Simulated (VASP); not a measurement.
Here is a VASP 6.6.1 calculation.

The input INCAR:

```
PREC = Accurate ; ENCUT = 650
EDIFF = 1E-6 ; ISMEAR = -1
SIGMA = 0.02 ; LREAL = False
LASPH = True ; NELM = 120
ALGO = Normal ; ISIF = 2
LWAVE = False ; LCHARG = False
GGA = PE ; NBANDS = 45
GGA_COMPAT = False
```

Contents of KPOINTS:

```
Automatic mesh
0
Gamma
  1 1 1
```

Contents of POSCAR:

```
LiH12ClO6
1.0
    6.0731780000      0.0000000000      0.0000000000
    0.0000000000      6.0731780000      0.0000000000
    0.0000000000      0.0000000000      6.0731780000
O H Li Cl
6 12 1 1
Direct
    0.7424284287      0.3173956041      0.0900352336
    0.5463366955      0.4125681809      0.7311163941
    1.0816906733      0.6437980247      0.9802775417
    0.6774377435      0.9268952762     -0.0535798556
   -0.0705726063      1.0232863255      0.5141295052
    0.9399526903      0.4331010881      0.5833189806
    0.8112556556      0.1757234845      0.1365347764
    0.6522944001      0.4228922650      0.1896041908
    0.4305982798      0.4819717123      0.6258173233
    0.5212262838      0.2579703740      0.7793942480
    1.2185383007      0.6480132807      1.1127452546
    0.9737406017      0.5886374481      1.0861693828
    0.5209792962      0.8766250553     -0.0713465010
    0.7050838951      0.8142689050      0.0553417008
   -0.0884709785      1.0704609679      0.6718558224
    0.0536786506      0.9666932206      0.4592159163
    1.0891167688      0.3853336754      0.5457933227
    0.7984616950      0.3442184635      0.5613864767
    0.0567742292      0.7074220449      0.6893260827
    0.3167369703      0.6747702768      0.4291986831
```

Potentials or basis: VASP PAW PBE potentials, release 64 (O, H, Li_sv, Cl).

Run with:

```bash
$ cat potpaw_PBE.64/O/POTCAR potpaw_PBE.64/H/POTCAR potpaw_PBE.64/Li_sv/POTCAR potpaw_PBE.64/Cl/POTCAR > POTCAR
$ mpirun -np 1 vasp_gam > vasp.out
```

Q: Estimate the pressure.

A: 0.7 GPa.

Q: Predict the largest force.

A: 6.253 eV/Å.

Forces on the atoms (eV/Å):
```
O   -0.304  1.778  0.701
O   -0.881 -0.382 -0.634
O    3.121  0.468  3.464
O   -1.862 -1.291 -0.233
O   -5.548  1.350  2.550
O   -0.577  1.007  0.182
H   -1.287  1.487  0.915
H    1.600 -2.714 -0.635
H    1.148 -1.379  1.117
H   -0.303  1.286 -0.247
H   -2.418  0.098 -2.486
H   -0.453 -0.628 -0.601
H    0.842  0.899 -0.586
H    1.009 -0.196  0.425
H    0.941 -0.668 -1.474
H    4.844 -1.688 -1.207
H   -1.241 -0.838 -0.608
H    1.944  0.964  0.328
Li  -0.945 -0.360  0.070
Cl   0.370  0.807 -1.044
```

Caveat: the k points lie up to 1.03 Å⁻¹ apart, too coarse for converged energies, forces and pressures; the atoms stand as in a frame of molecular dynamics.

A run of the PBE single point behind this (20 atoms in its input) took 30 s of wall time on one MPI rank of Intel Xeon 8481C. The host was shared with other jobs, which can slow a run.
